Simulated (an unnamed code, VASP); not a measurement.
**Two plane-wave programs on SnO**

```
CELL_PARAMETERS angstrom
3.80200 0.00000 0.00000
0.00000 3.80200 0.00000
0.00000 0.00000 4.83600
ATOMIC_POSITIONS crystal
Sn 0.00000 0.44082 0.23850
Sn 0.50000 0.00000 0.76150
O 0.00000 0.00000 0.00000
O 0.50000 0.50000 0.00000
```

Alike in both runs: task single point; functional PBEsol; dispersion D3(BJ); k mesh 12 × 12 × 10; occupations gaussian, width 0.15 eV; no spin polarisation.

```csv
,VASP,unnamed code
version,VASP 6.6.1,unnamed code
potentials or method,"VASP PAW PBE potentials, release 64 (Sn_d, O)","scalar-relativistic, plane waves, PAW"
plane-wave cutoff (eV),520,420
valence electrons in the cell,40,40
```

```csv
,VASP,unnamed code,unnamed code less VASP
gap on the k mesh at the Fermi level (eV),none,none,-
pressure (GPa),-0.4,-0.6,-0.25
"traceless stress, the component that is largest in VASP (GPa)",3.64,3.54,-0.101
rms of the force components (eV/Å),0.535,0.513,-0.0217
```

VASP's potentials were made for PBE, not for PBEsol. Atom by atom the forces differ by 0.038 eV/Å (rms over components). A gap of «none» marks a metal or a gap that the smearing closes.

Run times:

- unnamed code: 33 s of wall time on 1 thread of an Intel Xeon 6975P-C (Granite Rapids), started by `dft run input.yaml --threads 1 --pin off --max-ram 2560MiB --backend cpu --events-out ev --progress --plain --runs-dir out`.

Each time is that of a single run on a shared host, so it is rough. A run may also have computed things that aren't shown. The unnamed code was a development build.
